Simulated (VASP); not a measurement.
# ZrS in VASP: a series of runs

ZrS is run at these levels: r2SCAN; tasks: single point.

Everything below comes from runs of VASP 6.6.1. Logs are shortened: lines on timing, memory, paths and dates and some standing lists are left out, and cuts for length are marked.

**1. The cell of the first run**

The typed cell holds 2 atoms: a = 3.615 Å, b = 3.615 Å, c = 3.672 Å, α = 60.43°, β = 60.43°, γ = 90.00°.

**2. Single point, r2SCAN**

Input file POSCAR:

```
ZrS
1.0
    3.6150150380     -0.0000013145      0.0030828938
   -0.0000013145      3.6150150380      0.0030828938
    1.8097937494      1.8097937494      2.6333442804
Zr S
1 1
Direct
    0.0000000000      0.0000000000      0.0000000000
    0.5000000000      0.5000000000      0.0000000000
```

Input file INCAR.step1:

```
SYSTEM = ZrS
PREC = Accurate
ENCUT = 520
ISMEAR = 0
SIGMA = 0.1
LREAL = .FALSE.
LASPH = .TRUE.
NELM = 60
ISYM = 0
NBANDS = 16
GGA = PE
ALGO = Normal
EDIFF = 1E-4
LWAVE = .TRUE.
LCHARG = .FALSE.
```

Input file INCAR.step2:

```
SYSTEM = ZrS
PREC = Accurate
ENCUT = 520
EDIFF = 1E-6
ISMEAR = 0
SIGMA = 0.1
LREAL = .FALSE.
LASPH = .TRUE.
NELM = 60
ALGO = Normal
ISIF = 2
LWAVE = .FALSE.
LCHARG = .FALSE.
METAGGA = R2SCAN
LMIXTAU = .TRUE.
ISYM = 0
NBANDS = 16
ISTART = 1
```

Input file KPOINTS:

```
regular mesh
0
G
  10 10 13
  0 0 0
```

Potentials or basis: VASP PAW PBE potentials, release 64 (Zr_sv, S).

Started as:

```console
$ cat potpaw_PBE.64/Zr_sv/POTCAR potpaw_PBE.64/S/POTCAR > POTCAR
$ cp INCAR.step1 INCAR
$ mpirun -np 1 vasp_std > vasp.out
$ cp INCAR.step2 INCAR
$ mpirun -np 1 vasp_std > vasp.out
```

OUTCAR:

```text
SYSTEM = ZrS
   PREC = Accurate
   ENCUT = 520
   EDIFF = 1E-6
   ISMEAR = 0
   LREAL = .FALSE.
   LASPH = .TRUE.
   NELM = 60
   ISIF = 2
   METAGGA = R2SCAN
   ISYM = 0
   ISTART = 1

 ion  position               nearest neighbor table
   1  0.000  0.000  0.000-   2 2.56   2 2.56   2 2.56   2 2.56   2 2.63   2 2.63
   2  0.500  0.500  0.000-   1 2.56   1 2.56   1 2.56   1 2.56   1 2.63   1 2.63

IMPORTANT INFORMATION: All symmetrisations will be switched off!
NOSYMM: (Re-)initialisation of all symmetry stuff for point group C_1.

----------------------------------------------------------------------------------------

                                     Primitive cell

  volume of cell :      34.3731

  direct lattice vectors                    reciprocal lattice vectors
     3.615015038 -0.000001315  0.003082894     0.276786341  0.000162420 -0.190335969
    -0.000001315  3.615015038  0.003082894     0.000162420  0.276786341 -0.190335969
     1.809793749  1.809793749  2.633344280    -0.000324228 -0.000324228  0.380190915

  length of vectors
     3.615016353  3.615016353  3.672221253     0.335914403  0.335914403  0.380191191

  position of ions in fractional coordinates (direct lattice)
     0.000000000  0.000000000  0.000000000
     0.500000000  0.500000000  1.000000000

  ion indices of the primitive-cell ions
   primitive index   ion index
                 1           1
                 2           2

----------------------------------------------------------------------------------------

 KPOINTS: regular mesh

Automatic generation of k-mesh.
 Grid dimensions read from file:
 generate k-points for:   10   10   13

 Generating k-lattice:

  Cartesian coordinates                     Fractional coordinates (reciprocal lattice)
     0.027678634  0.000016242 -0.019033597     0.100000000 -0.000000000  0.000000000
     0.000016242  0.027678634 -0.019033597    -0.000000000  0.100000000  0.000000000
    -0.000024941 -0.000024941  0.029245455    -0.000000000 -0.000000000  0.076923077

  Length of vectors
     0.033591440  0.033591440  0.029245476

  Shift w.r.t. Gamma in fractional coordinates (k-lattice)
     0.000000000  0.000000000  0.000000000

 Subroutine IBZKPT returns following result:
 ===========================================

 Found    652 irreducible k-points:

[... 42 lines left out ...]
   LASPH  =      T    aspherical Exc in radial PAW
   ENCUT  =  520.0 eV  38.22 Ry    6.18 a.u.   6.72  6.72  6.83*2*pi/ulx,y,z
   NELM   =     60;   NELMIN=  2; NELMDL=  0     # of ELM steps
   EDIFF  = 0.1E-05   stopping-criterion for ELM
   LREAL  =      F    real-space projection
   EDIFFG = 0.1E-04   stopping-criterion for IOM
   NSW    =      0    number of steps for IOM
   IBRION =     -1    ionic relax: 0-MD 1-quasi-New 2-CG
   NFREE  =      0    steps in history (QN), initial steepest desc. (CG)
   ISIF   =      2    stress and relaxation
   ISYM   =      0    0-nonsym 1-usesym 2-fastsym
   POTIM  = 0.5000    time-step for ionic-motion
   TEBEG  =    0.0;   TEEND  =   0.0 temperature during run
   PSTRESS=    0.0 pullay stress
   NELECT =      18.0000    total number of electrons
   NUPDOWN=      -1.0000    fix difference up-down
   EMIN   =  10.00;   EMAX   =-10.00  energy-range for DOS
   EFERMI =   0.00;   METHOD = LEGACY
   ISMEAR =     0;   SIGMA  =   0.10  broadening in eV -4-tet -1-fermi 0-gaus
   EFERMI_NEDOS =   21; number of points for ismear=-14 and -15
   IALGO  =     38    algorithm
   IMIX   =      4    mixing-type and parameters
     AMIX     =   0.40;   BMIX     =  1.00
     AMIX_MAG =   1.60;   BMIX_MAG =  1.00
  volume/ion in A,a.u.               =      17.19       115.98
  Fermi-wavevector in a.u.,A,eV,Ry     =   1.319551  2.493590 23.690665  1.741215
  Thomas-Fermi vector in A             =   2.449441
   LORBIT       =      0    0 simple, 1 ext, 2 COOP (PROOUT), +10 PAW based schemes
   METAGGA = R2SCAN    functional components
   LHFCALC =     F    Hartree Fock is set to
   AEXX    =    0.0000 exact exchange contribution
   IVDW    =     0    specifies the selected vdW correction
   LEPSILON=     F    determine dielectric tensor
   LRPA    =     F    only Hartree local field effects (RPA)
 non-spin polarized calculation
 Gauss-broadening in eV      SIGMA  =   0.10
  energy-cutoff  :      520.00
  volume of cell :       34.37
 maximum number of plane-waves:       950
   NGX = 13   NGY = 13   NGZ = 13

 number of electron      17.9999999 magnetization

 Free energy of the ion-electron system (eV)
  ---------------------------------------------------
  ext. energy  EPLUGINS =         0.00000000
  ---------------------------------------------------
  free energy    TOTEN  =       -33.84989841 eV

  energy without entropy =      -33.84397893  energy(sigma->0) =      -33.84693867

 E-fermi :  11.6076     XC(G=0): -12.2425

 val. band max:       11.5933973423   @ k =   0.3000   0.2000   0.2308
 cond. band min:      11.6092274151   @ k =  -0.1000  -0.1000   0.0769
 fundamental gap:      0.0158300728
 Fermi energy:        11.6075964693

 k-point     1 :       0.0000    0.0000    0.0000
  band No.  band energies     occupation
      1     -40.1754      2.00000
      2     -17.4691      2.00000
      3     -17.4656      2.00000
      4     -17.4446      2.00000
      5      -5.4667      2.00000
      6       7.5234      2.00000
[... 433 lines left out ...]
      3     -17.5031      2.00000
      4     -17.4845      2.00000
      5      -4.5155      2.00000
      6       4.3529      2.00000
[... 8 lines left out ...]
     15      20.4420      0.00000
     16      20.8031      0.00000

 [... further k-points ...]

------------------------ aborting loop because EDIFF is reached ----------------------------------------

  FORCE on cell =-STRESS in cart. coord.  units (eV):
  Direction    XX          YY          ZZ          XY          YZ          ZX
  --------------------------------------------------------------------------------------
  -------------------------------------------------------------------------------------
  Total        1.8762242      1.8762246     -0.0036007      0.0075923      0.0004460      0.0004469
  in kB       87.4534263     87.4534463     -0.1678357      0.3538885      0.0207910      0.0208292
  external PRESSURE =      58.2463456 kB  Pullay stress =       0.0000000 kB

 VOLUME and BASIS-vectors are now :
 -----------------------------------------------------------------------------
  energy-cutoff  :      520.00
  volume of cell :       34.37
      direct lattice vectors                 reciprocal lattice vectors
     3.615015038 -0.000001315  0.003082894     0.276786341  0.000162420 -0.190335969
    -0.000001315  3.615015038  0.003082894     0.000162420  0.276786341 -0.190335969
     1.809793749  1.809793749  2.633344280    -0.000324228 -0.000324228  0.380190915

 POSITION                                       TOTAL-FORCE (eV/Angst)
 -----------------------------------------------------------------------------------
      0.00000      0.00000      0.00000         0.000000      0.000000      0.000000
      1.80751      1.80751      0.00308        -0.000000     -0.000000     -0.000000
 -----------------------------------------------------------------------------------
    total drift:                               -0.000000     -0.000000      0.000000

  FREE ENERGIE OF THE ION-ELECTRON SYSTEM (eV)
  ---------------------------------------------------
  free  energy   TOTEN  =       -33.8498984091 eV

  energy  without entropy=      -33.8439789329  energy(sigma->0) =      -33.84693867
```

OSZICAR.step1:

```text
N       E                     dE             d eps       ncg     rms          rms(c)
DAV:   1     0.123728573320E+03    0.12373E+03   -0.96510E+03 20880   0.110E+03
DAV:   2    -0.111024807331E+02   -0.13483E+03   -0.12985E+03 27312   0.284E+02
DAV:   3    -0.161987568911E+02   -0.50963E+01   -0.50620E+01 32976   0.491E+01
DAV:   4    -0.162867483123E+02   -0.87991E-01   -0.87965E-01 26496   0.578E+00
DAV:   5    -0.162884326473E+02   -0.16843E-02   -0.16843E-02 30592   0.631E-01    0.168E+01
DAV:   6    -0.154058521556E+02    0.88258E+00   -0.18864E+00 26272   0.969E+00    0.781E+00
DAV:   7    -0.153783925753E+02    0.27460E-01   -0.20379E-01 30720   0.294E+00    0.327E+00
DAV:   8    -0.153754826875E+02    0.29099E-02   -0.30727E-02 24680   0.122E+00    0.554E-01
DAV:   9    -0.153745403842E+02    0.94230E-03   -0.53313E-03 25320   0.459E-01    0.180E-01
DAV:  10    -0.153744924558E+02    0.47928E-04   -0.54233E-04 24712   0.226E-01
   1 F= -.15374492E+02 E0= -.15371449E+02  d E =-.608687E-02
```

It took 49 min on 1 thread of AMD EPYC, shared host; peak memory 0.42 GiB.

What came out:

* Free energy: -33.8499 eV
* Pressure: 5.8 GPa
* Band gap on the k mesh: zero (bands 9 and 10 overlap by 3.01 eV)

Caveat: the cell stands under pressure; the PAW data sets were made with another functional, which shifts forces and pressure a little.

**3. Single point, r2SCAN**

This run uses another cell than the first one, of 17.52 Å³/atom.

Input file POSCAR:

```
ZrS
1.0
    3.6150163525      0.0000000000      0.0000000000
    0.0000000000      3.6150163525      0.0000000000
    1.8075081762      1.8075081762      2.6816157799
Zr S
1 1
Direct
    0.0000000000      0.0000000000      0.0000000000
    0.5000000000      0.5000000000      0.0000000000
```

Input file INCAR.step1:

```
SYSTEM = ZrS
  PREC = Accurate
  ENCUT = 520
  ISMEAR = 0
  SIGMA = 0.1
  LREAL = .False.
  LASPH = .True.
  NELM = 80
  ISYM = 0
  NBANDS = 16
  GGA = PE
  ALGO = Normal
  EDIFF = 1E-4
  LWAVE = .True.
  LCHARG = .False.
```

Input file INCAR.step2:

```
SYSTEM = ZrS
  PREC = Accurate
  ENCUT = 520
  EDIFF = 1E-6
  ISMEAR = 0
  SIGMA = 0.1
  LREAL = .False.
  LASPH = .True.
  NELM = 80
  ALGO = Normal
  ISIF = 2
  LWAVE = .False.
  LCHARG = .False.
  METAGGA = R2SCAN
  LMIXTAU = .True.
  ISYM = 0
  NBANDS = 16
  ISTART = 1
```

Input file KPOINTS:

```
Automatic mesh
0
Gamma
  10 10 13
  0 0 0
```

Potentials or basis: VASP PAW PBE potentials, release 64 (Zr_sv, S).

Started as:

```console
$ cat potpaw_PBE.64/Zr_sv/POTCAR potpaw_PBE.64/S/POTCAR > POTCAR
$ cp INCAR.step1 INCAR
$ mpirun -np 1 vasp_std > vasp.out
$ cp INCAR.step2 INCAR
$ mpirun -np 1 vasp_std > vasp.out
```

Run time: 55 min. Hardware: 1 thread of AMD EPYC, shared host; peak memory 0.43 GiB.

Results (log left out):

| Quantity | Value |
| --- | --- |
| Free energy | -33.8385 eV |
| Pressure | 3.3 GPa |
| Band gap on the k mesh | zero (bands 9 and 10 overlap by 2.81 eV) |

Stress tensor (GPa, compression positive):
```
 7.59  0.01  0.03
 0.01  7.59  0.03
 0.03  0.03 -5.25
```

Levels at points of the mesh, in eV from the Fermi level:
```csv
k point,band 7,band 8,band 9,band 10,band 11,band 12
"(0.00, 0.00, 0.00)",-3.96,-3.96,-1.86,-1.32,-1.32,-0.92
"(0.50, 0.00, 0.00)",-6.62,-6.58,1.49,1.66,1.98,2.08
"(0.00, 0.50, 0.00)",-6.62,-6.58,1.49,1.66,1.98,2.08
"(0.50, 0.50, 0.00)",-5.06,-5.04,-3.68,0.59,2.27,2.67
```

Caveat: the cell stands under pressure; the PAW data sets were made with another functional, which shifts forces and pressure a little.
